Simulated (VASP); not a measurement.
Here is a VASP 6.6.1 calculation.

The input POSCAR:

```
FeO
1.0
   -1.6335251827      1.6335251827      2.1242534522
    1.6335251827     -1.6335251827      2.1242534522
    1.6335251827      1.6335251827     -2.1242534522
Fe O
1 1
Direct
    0.0000000000      0.0000000000      0.0000000000
    0.5000000000      0.5000000000      0.0000000000
```

File INCAR.step1:

```
SYSTEM = FeO
PREC     = Accurate       ! precision mode
ENCUT    = 660            ! plane-wave cutoff, eV
ISMEAR   = -1             ! smearing method
SIGMA    = 0.05           ! smearing width, eV
LREAL    = .FALSE.        ! projectors in reciprocal space
LASPH    = .TRUE.         ! aspherical terms in the spheres
NELM     = 200            ! most SCF steps
ISPIN    = 2              ! spin polarisation
MAGMOM   = 3 0            ! initial moments
LMAXMIX  = 4              ! l up to which the mixer works
NBANDS   = 18             ! bands
GGA      = PE             ! functional
ALGO     = Normal         ! electronic algorithm
EDIFF    = 1E-5           ! SCF threshold, eV
LWAVE    = .TRUE.         ! write WAVECAR
LCHARG   = .FALSE.        ! write CHGCAR
GGA_COMPAT= .FALSE.
```

Contents of INCAR.step2:

```
SYSTEM = FeO
PREC     = Accurate       ! precision mode
ENCUT    = 660            ! plane-wave cutoff, eV
EDIFF    = 1E-6           ! SCF threshold, eV
ISMEAR   = -1             ! smearing method
SIGMA    = 0.05           ! smearing width, eV
LREAL    = .FALSE.        ! projectors in reciprocal space
LASPH    = .TRUE.         ! aspherical terms in the spheres
NELM     = 200            ! most SCF steps
ALGO     = Normal         ! electronic algorithm
ISIF     = 2              ! what is computed and relaxed
LWAVE    = .FALSE.        ! write WAVECAR
LCHARG   = .TRUE.         ! write CHGCAR
ISPIN    = 2              ! spin polarisation
MAGMOM   = 3 0            ! initial moments
LORBIT   = 11             ! projections on sites
LMAXMIX  = 4              ! l up to which the mixer works
METAGGA  = R2SCAN         ! meta-GGA
LMIXTAU  = .TRUE.       
LELF     = .TRUE.         ! ELF
LVHAR    = .TRUE.       
NBANDS   = 18             ! bands
ISTART   = 1            
GGA_COMPAT= .FALSE.
```

The input KPOINTS:

```
regular mesh
0
G
  12 12 12
  0 0 0
```

Potentials or basis: VASP PAW PBE potentials, release 64 (Fe, O).

The run is started by

```bash
$ cat potpaw_PBE.64/Fe/POTCAR potpaw_PBE.64/O/POTCAR > POTCAR
$ cp INCAR.step1 INCAR
$ mpirun -np 1 vasp_std > vasp.out
$ cp INCAR.step2 INCAR
$ mpirun -np 1 vasp_std > vasp.out
```

Task: Estimate the pressure.

Result: -19.7 GPa.

Task: Estimate the net moment.

Result: 4.00 μB per cell.

Stress tensor (GPa, compression positive):
```
-18.19   0.00   0.00
  0.00 -18.19   0.00
  0.00   0.00 -22.66
```

Caveat: the cell stands under tension; the PAW data sets were made with another functional, which shifts forces and pressure a little; a cell with one magnetic atom can't hold antiferromagnetic order, which such compounds often take.

Run time: the r2SCAN single point behind this (2 atoms in its input) took 27 min of wall time on one MPI rank of virtual AMD Turin. The host was shared with other jobs.
